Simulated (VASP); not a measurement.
The system is PbSe.

```
CELL_PARAMETERS angstrom
0.00000 3.10813 3.10813
3.10813 0.00000 3.10813
3.10813 3.10813 0.00000
ATOMIC_POSITIONS crystal
Pb 0.50000 0.50000 0.50000
Se 0.00000 0.00000 0.00000
```

Base run:

- Program: VASP 6.6.1
- Functional: PBE
- Potentials or basis: VASP PAW PBE potentials, release 64 (Pb_d, Se)
- Cutoff: 520 eV
- k mesh: 6 × 6 × 6
- Occupations: gaussian, width 0.05 eV
- Spin: no spin polarisation

Its results: band gap on the k mesh 0.44 eV; pressure 0.0 GPa.

Question: The run is repeated on the same cell with these changes: functional from PBE to r2SCAN; k mesh from 6 × 6 × 6 to 10 × 10 × 10. What comes out?

Answer: Band gap on the k mesh 0.73 eV; pressure -0.9 GPa.

Several settings changed at once.

Caveats: spin-orbit coupling is left out, which moves the levels of the heavy elements; the PAW data sets were made with another functional, which shifts forces and pressure a little (at least some runs).

A k mesh can miss the band edges.

Wall times with 2 atoms in the input: PBE single point, 9.5 s; r2SCAN single point, 72 s. They ran on one MPI rank of Intel Xeon 6975P-C (Granite Rapids). Launch command: `mpirun -np 1 vasp_std > vasp.out`. The times give a sense of scale, and aren't a controlled comparison. The hosts were shared with other jobs.
